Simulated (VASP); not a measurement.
# NbPb3 (I4/mmm) in VASP: single point with PBE

Aim: the single point of NbPb3 with PBE.

Program: VASP 6.6.1. These are calculated values, not measurements. Logs are shortened: lines on timing, memory, paths and dates and some standing lists are left out, and cuts for length are marked.

### 1 The cell of the first run

The structure is tetragonal, space group I4/mmm (No. 139). The conventional cell has a = 4.428 Å, b = 4.428 Å, c = 10.162 Å, α = 90.00°, β = 90.00°, γ = 90.00°. Within 4.1 Å of Pb (site symmetry 4/mmm) lie 4 Nb at 3.13 Å and 8 Pb at 3.37 Å. Within 4.1 Å of Pb (site symmetry -4m2) lie 8 Pb at 3.13 to 3.37 Å and 4 Nb at 3.37 Å. Nb (site symmetry 4/mmm) has 12 Pb at 3.13 to 3.37 Å within 4.1 Å.

### 2 Single point, PBE

The input, POSCAR:

```
NbPb3
1.0
    0.0000000000      4.4277230000      0.0000000000
    4.4277230000      0.0000000000      0.0000000000
    2.2138620000      2.2138620000     -5.0807920000
Pb Nb
3 1
Direct
    0.5000000000      0.5000000000      0.0000000000
    0.7500000000      0.2500000000      0.5000000000
    0.2500000000      0.7500000000      0.5000000000
    0.0000000000      0.0000000000      0.0000000000
```

The input, INCAR.step1:

```
  ALGO = Normal
  EDIFF = 1E-7
  ENCUT = 520
  GGA = PE
  ISIF = 2
  ISMEAR = -1
  LASPH = True
  LCHARG = True
  LMAXMIX = 4
  LREAL = False
  LWAVE = False
  NBANDS = 36
  NELM = 80
  PREC = Accurate
  SIGMA = 0.1
```

The input, KPOINTS.step1:

```
k-points
0
Gamma
  8 8 8
```

The input, INCAR.step2:

```
  ALGO = Normal
  EDIFF = 1E-7
  ENCUT = 520
  GGA = PE
  ICHARG = 11
  ISIF = 2
  ISMEAR = -5
  LASPH = True
  LCHARG = False
  LMAXMIX = 4
  LORBIT = 11
  LREAL = False
  LWAVE = False
  NEDOS = 1001
  NELM = 80
  PREC = Accurate
  SIGMA = 0.1
```

The input, KPOINTS.step2:

```
k-points
0
Gamma
  12 12 12
```

Potentials or basis: VASP PAW PBE potentials, release 64 (Pb_d, Nb_sv).

On the command line:

```console
$ cat potpaw_PBE.64/Pb_d/POTCAR potpaw_PBE.64/Nb_sv/POTCAR > POTCAR
$ cp INCAR.step1 INCAR
$ cp KPOINTS.step1 KPOINTS
$ mpirun -np 1 vasp_std > vasp.out
$ cp INCAR.step2 INCAR
$ cp KPOINTS.step2 KPOINTS
$ mpirun -np 1 vasp_std > vasp.out
```

OUTCAR:

```text
EDIFF = 1E-7
   ENCUT = 520
   GGA = PE
   ICHARG = 11
   ISIF = 2
   ISMEAR = -5
   LASPH = True
   LORBIT = 11
   LREAL = False
   NELM = 80
   PREC = Accurate

 ion  position               nearest neighbor table
   1  0.500  0.500  0.000-   4 3.13   4 3.13   4 3.13   4 3.13   2 3.37   2 3.37   3 3.37   3 3.37
                             2 3.37   2 3.37   3 3.37   3 3.37
   2  0.750  0.250  0.500-   3 3.13   3 3.13   3 3.13   3 3.13   4 3.37   1 3.37   4 3.37   1 3.37
                             4 3.37   1 3.37   4 3.37   1 3.37
   3  0.250  0.750  0.500-   2 3.13   2 3.13   2 3.13   2 3.13   4 3.37   1 3.37   4 3.37   1 3.37
                             4 3.37   1 3.37   4 3.37   1 3.37
   4  0.000  0.000  0.000-   1 3.13   1 3.13   1 3.13   1 3.13   2 3.37   2 3.37   3 3.37   3 3.37
                             3 3.37   2 3.37   3 3.37   2 3.37

  LATTYP: Found a body centered tetragonal cell.
 ALAT       =     4.4277230000
 C/A-ratio  =     2.2949909016

  Lattice vectors:

 A1 = (  -2.2138620000,   2.2138610000,   5.0807920000)
 A2 = (   2.2138610000,  -2.2138620000,   5.0807920000)
 A3 = (   2.2138620000,   2.2138620000,  -5.0807920000)

Analysis of symmetry for initial positions (statically):
=====================================================================
 Subroutine PRICEL returns:
 Original cell was already a primitive cell.

 Routine SETGRP: Setting up the symmetry group for a
 body centered tetragonal supercell.

 Subroutine GETGRP returns: Found 16 space group operations
 (whereof 16 operations were pure point group operations)
 out of a pool of 16 trial point group operations.

The static configuration has the point symmetry D_4h.

Analysis of symmetry for dynamics (positions and initial velocities):
=====================================================================
 Subroutine PRICEL returns:
 Original cell was already a primitive cell.

 Routine SETGRP: Setting up the symmetry group for a
 body centered tetragonal supercell.

 Subroutine GETGRP returns: Found 16 space group operations
 (whereof 16 operations were pure point group operations)
 out of a pool of 16 trial point group operations.

The dynamic configuration has the point symmetry D_4h.

 Subroutine INISYM returns: Found 16 space group operations
 (whereof 16 operations are pure point group operations),
 and found     1 'primitive' translations

----------------------------------------------------------------------------------------

                                     Primitive cell

  volume of cell :      99.6076

  direct lattice vectors                    reciprocal lattice vectors
     0.000000000  4.427723000  0.000000000     0.000000000  0.225849720  0.098409876
     4.427723000  0.000000000  0.000000000     0.225849720  0.000000000  0.098409876
     2.213862000  2.213862000 -5.080792000     0.000000000  0.000000000 -0.196819708

  length of vectors
     4.427723000  4.427723000  5.967982679     0.246358681  0.246358681  0.196819708

  position of ions in fractional coordinates (direct lattice)
     0.500000000  0.500000000  0.000000000
     0.750000000  0.250000000  0.500000000
     0.250000000  0.750000000  0.500000000
     0.000000000  0.000000000  0.000000000

  ion indices of the primitive-cell ions
   primitive index   ion index
                 1           1
                 2           2
                 3           3
                 4           4

----------------------------------------------------------------------------------------

 KPOINTS: k-points

Automatic generation of k-mesh.
 Grid dimensions read from file:
 generate k-points for:   12   12   12

 Generating k-lattice:

  Cartesian coordinates                     Fractional coordinates (reciprocal lattice)
     0.000000000  0.018820810  0.008200823     0.083333333  0.000000000 -0.000000000
     0.018820810  0.000000000  0.008200823     0.000000000  0.083333333 -0.000000000
     0.000000000  0.000000000 -0.016401642     0.000000000  0.000000000  0.083333333

  Length of vectors
     0.020529890  0.020529890  0.016401642

  Shift w.r.t. Gamma in fractional coordinates (k-lattice)
     0.000000000  0.000000000  0.000000000

 TETIRR: Found   4878 inequivalent tetrahedra from    10368

 Subroutine IBZKPT returns following result:
 ===========================================

 Found    163 irreducible k-points:

 Following reciprocal coordinates:
            Coordinates               Weight
  0.000000  0.000000  0.000000      1.000000
  0.083333  0.000000  0.000000      8.000000
  0.166667  0.000000  0.000000      8.000000
  0.250000  0.000000  0.000000      8.000000
  0.333333  0.000000  0.000000      8.000000
  0.416667  0.000000  0.000000      8.000000
[... 16 lines left out ...]
  0.500000  0.166667  0.000000     16.000000
 -0.416667  0.166667 -0.000000     16.000000
 [... further k-points ...]
   k-points           NKPTS =    163   k-points in BZ     NKDIM =    163   number of bands    NBANDS=     33
   number of dos      NEDOS =   1001   number of ions     NIONS =      4
   total plane-waves  NPLWV =  62208
   dimension x,y,z NGX =    36 NGY =   36 NGZ =   48
   dimension x,y,z NGXF=    72 NGYF=   72 NGZF=   96
   ions per type =               3   1
   NGX,Y,Z   is equivalent  to a cutoff of  13.52, 13.52, 13.37 a.u.
   NGXF,Y,Z  is equivalent  to a cutoff of  27.03, 27.03, 26.74 a.u.
 SYSTEM =  unknown system
   PREC   = accura    normal or accurate (medium, high low for compatibility)
   ISTART =      0    job   : 0-new  1-cont  2-samecut
   ICHARG =     11    charge: 1-file 2-atom 10-const
   ISPIN  =      1    spin polarized calculation?
   LNONCOLLINEAR =      F non collinear calculations
   LSORBIT =      F    spin-orbit coupling
   LASPH  =      T    aspherical Exc in radial PAW
   ENCUT  =  520.0 eV  38.22 Ry    6.18 a.u.   8.23  8.23 11.10*2*pi/ulx,y,z
   NELM   =     80;   NELMIN=  2; NELMDL=  0     # of ELM steps
   EDIFF  = 0.1E-06   stopping-criterion for ELM
   LREAL  =      F    real-space projection
   EDIFFG = 0.1E-05   stopping-criterion for IOM
   NSW    =      0    number of steps for IOM
   IBRION =     -1    ionic relax: 0-MD 1-quasi-New 2-CG
   NFREE  =      0    steps in history (QN), initial steepest desc. (CG)
   ISIF   =      2    stress and relaxation
   ISYM   =      2    0-nonsym 1-usesym 2-fastsym
   POTIM  = 0.5000    time-step for ionic-motion
   TEBEG  =    0.0;   TEEND  =   0.0 temperature during run
   PSTRESS=    0.0 pullay stress
   NELECT =      55.0000    total number of electrons
   NUPDOWN=      -1.0000    fix difference up-down
   EMIN   =  10.00;   EMAX   =-10.00  energy-range for DOS
   EFERMI =   0.00;   METHOD = LEGACY
   ISMEAR =    -5;   SIGMA  =   0.10  broadening in eV -4-tet -1-fermi 0-gaus
   EFERMI_NEDOS =   21; number of points for ismear=-14 and -15
   IALGO  =     38    algorithm
   IMIX   =      4    mixing-type and parameters
     AMIX     =   0.40;   BMIX     =  1.00
     AMIX_MAG =   1.60;   BMIX_MAG =  1.00
  volume/ion in A,a.u.               =      24.90       168.05
  Fermi-wavevector in a.u.,A,eV,Ry     =   1.343069  2.538032 24.542653  1.803834
  Thomas-Fermi vector in A             =   2.471172
   LORBIT       =     11    0 simple, 1 ext, 2 COOP (PROOUT), +10 PAW based schemes
   GGA     = PE    functional components
   LHFCALC =     F    Hartree Fock is set to
   AEXX    =    0.0000 exact exchange contribution
   IVDW    =     0    specifies the selected vdW correction
   LEPSILON=     F    determine dielectric tensor
   LRPA    =     F    only Hartree local field effects (RPA)
 non-spin polarized calculation
 Fermi weights with tetrahedron method with Bloechl corrections
  energy-cutoff  :      520.00
  volume of cell :       99.61
 maximum number of plane-waves:      2722
 NGX is ok and might be reduce to    36

 number of electron      55.0000005 magnetization

 Free energy of the ion-electron system (eV)
  ---------------------------------------------------
  ext. energy  EPLUGINS =         0.00000000
  ---------------------------------------------------
  free energy    TOTEN  =       -18.65387123 eV

  energy without entropy =      -18.65387123  energy(sigma->0) =      -18.65387123

 E-fermi :   9.2599     XC(G=0): -11.0918

 val. band max:        9.3692360179   @ k =  -0.2500  -0.2500   0.2500
 cond. band min:       9.1899370865   @ k =  -0.1667  -0.2500   0.1667
 fundamental gap:     -0.1792989314
 Fermi energy:         9.2599059603

 k-point     1 :       0.0000    0.0000    0.0000
  band No.  band energies     occupation
      1     -46.2986      2.00000
      2     -22.3734      2.00000
      3     -22.3734      2.00000
      4     -22.3026      2.00000
      5      -8.2336      2.00000
      6      -7.9927      2.00000
[... 25 lines left out ...]
     32      10.9356      0.00000
     33      11.5711      0.00000

 k-point     2 :       0.0833    0.0000    0.0000
  band No.  band energies     occupation
      1     -46.2986      2.00000
      2     -22.3742      2.00000
      3     -22.3735      2.00000
      4     -22.3026      2.00000
      5      -8.2190      2.00000
      6      -7.9883      2.00000
[... 25 lines left out ...]
     32      10.9555      0.00000
     33      11.8008      0.00000
[... 754 lines left out ...]
     32      12.1024      0.00000
     33      12.7758      0.00000

 k-point    24 :      -0.4167    0.1667   -0.0000
  band No.  band energies     occupation
      1     -46.2983      2.00000
      2     -22.3837      2.00000
      3     -22.3763      2.00000
      4     -22.3021      2.00000
      5      -7.9699      2.00000
      6      -7.9190      2.00000
[... 25 lines left out ...]
     32      11.8522      0.00000
     33      12.6905      0.00000

 [... further k-points ...]

------------------------ aborting loop because EDIFF is reached ----------------------------------------

  FORCE on cell =-STRESS in cart. coord.  units (eV):
  Direction    XX          YY          ZZ          XY          YZ          ZX
  --------------------------------------------------------------------------------------
  -------------------------------------------------------------------------------------
  Total        2.5442414      2.5442414      2.4519910      0.0000000     -0.0000002     -0.0000002
  in kB       40.9238598     40.9238598     39.4400228      0.0000000     -0.0000039     -0.0000039
  external PRESSURE =      40.4292474 kB  Pullay stress =       0.0000000 kB

 VOLUME and BASIS-vectors are now :
 -----------------------------------------------------------------------------
  energy-cutoff  :      520.00
  volume of cell :       99.61
      direct lattice vectors                 reciprocal lattice vectors
     0.000000000  4.427723000  0.000000000     0.000000000  0.225849720  0.098409876
     4.427723000  0.000000000  0.000000000     0.225849720  0.000000000  0.098409876
     2.213862000  2.213862000 -5.080792000     0.000000000  0.000000000 -0.196819708

 POSITION                                       TOTAL-FORCE (eV/Angst)
 -----------------------------------------------------------------------------------
      2.21386      2.21386      0.00000        -0.000000      0.000000      0.000000
      2.21386      4.42772     -2.54040         0.000000      0.000000     -0.000000
      4.42772      2.21386     -2.54040         0.000000     -0.000000      0.000000
      0.00000      0.00000      0.00000        -0.000000      0.000000      0.000000
 -----------------------------------------------------------------------------------
    total drift:                                0.000000      0.000000     -0.000000

  FREE ENERGIE OF THE ION-ELECTRON SYSTEM (eV)
  ---------------------------------------------------
  free  energy   TOTEN  =       -18.6538712297 eV

  energy  without entropy=      -18.6538712297  energy(sigma->0) =      -18.65387123

 total charge

# of ion       s       p       d       tot
------------------------------------------
    1        1.319   0.941   9.819  12.078
    2        1.372   0.886   9.825  12.083
    3        1.372   0.886   9.825  12.083
    4        2.127   5.930   2.454  10.511
--------------------------------------------------
tot          6.189   8.644  31.923  46.755
```

Wall time 5.4 min (1 thread of AMD EPYC 9R45 (Zen 5), shared host); peak memory 0.53 GiB.

What came out:

* Valence electrons inside the program's atomic spheres: Pb 12.08; Nb 10.51

Caveat: spin-orbit coupling is left out, which moves the levels of the heavy elements.
